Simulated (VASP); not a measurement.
Runs of VASP 6.6.1 on SrCl2. The structure is that of space group Fm-3m (No. 225), or close to it. The cells are those of the table. 

| level | cell | k mesh | smearing | grid for exact exchange (PRECFOCK) | share of exact exchange | screening parameter | gap on the mesh (eV) | pressure (GPa) |
| --- | --- | --- | --- | --- | --- | --- | --- | --- |
| PBE | a = 4.946 Å, angles 60.0°, 3 atoms | 6 × 6 × 6 | fermi-dirac 0.02 eV | - | - | - | 5.31 | 0.8 |
| r2SCAN | a = 4.946 Å, angles 60.0°, 3 atoms | 6 × 6 × 6 | gaussian 0.01 eV | - | - | - | 5.94 | 0.0 |
| PBE | a = 5.081 Å, angles 60.0°, 3 atoms | 6 × 6 × 6 | fermi-dirac 0.02 eV | - | - | - | (a) | -1.7 |
| HSE06 | a = 4.946 Å, angles 60.0°, 3 atoms | 4 × 4 × 4 | gaussian 0.01 eV | Normal | 0.25 | 0.2079 1/Å | 6.58 | 0.3 |
| r2SCAN | a = 4.893, b = 4.946 Å, angles 59.6, 60.7, 59.6°, 3 atoms | 6 × 6 × 6 | gaussian 0.01 eV | - | - | - | 5.88 | 0.9 |
| PBE | a = 4.893, b = 4.946 Å, angles 59.6, 60.7, 59.6°, 3 atoms | 6 × 6 × 6 | fermi-dirac 0.02 eV | - | - | - | 5.28 | (b) |
| r2SCAN | a = 5.081 Å, angles 60.0°, 3 atoms | 6 × 6 × 6 | gaussian 0.01 eV | - | - | - | 5.64 | -2.5 |

Alike in all rows: task single point; potentials or basis VASP PAW PBE potentials, release 64 (Sr_sv, Cl); no spin polarisation; cutoff (eV) 520.

Task: Estimate the missing entries.

Result: (a) 5.00; (b) 1.6.

Caveats: the PAW data sets were made with another functional, which shifts forces and pressure a little (at least some runs).

A k mesh can miss the band edges, and the runs leave out spin-orbit coupling on Sr.

Wall times with 3 atoms in the input: PBE single point (3 runs), 31 to 40 s each; r2SCAN single point (3 runs), 1.7 to 2.3 min each; HSE06 single point, 18 min. They ran on one MPI rank of AMD EPYC 7R13. Launch command: `mpirun -np 1 vasp_std > vasp.out`. The times give a sense of scale, and aren't a controlled comparison. The hosts were shared with other jobs.
